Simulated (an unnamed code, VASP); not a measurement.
Two plane-wave programs on GaAs

```xyz
2
Lattice="0.0000 2.8750 2.8750 2.8750 0.0000 2.8750 2.8750 2.8750 0.0000" Properties=species:S:1:pos:R:3 pbc="T T T"
Ga    0.0346    0.0346    0.0346
As    1.4375    1.4375    1.4375
```

Alike in both runs: task single point; functional HSE06; k mesh 4 × 4 × 4; occupations fermi-dirac, width 0.05 eV; no spin polarisation.

|  | VASP | unnamed code |
| --- | --- | --- |
| version | VASP 6.6.1 | unnamed-code development build |
| potentials or method | VASP PAW PBE potentials, release 64 (Ga_d, As) | plane waves, PAW datasets (generated hard set |
| plane-wave cutoff (eV) | 520 | 700 |
| valence electrons in the cell | 18 | 36 |

```csv
,VASP,unnamed code,unnamed code less VASP
gap on the k mesh at the Fermi level (eV),0.93,0.94,+0.016
rms of the force components (eV/Å),0.337,0.338,+0.0011
```

Atom by atom the forces differ by 0.001 eV/Å (rms over components). VASP's potentials hold 18 valence electrons a cell and the unnamed code's 36, so a difference there can come from the potentials and not from the codes. The unnamed code's warnings: stress exchange threshold loose, stress scf threshold loose.

The k mesh is coarse, so the values compare programs but aren't converged.

Command: `mpirun -np 1 vasp_std > vasp.out`.
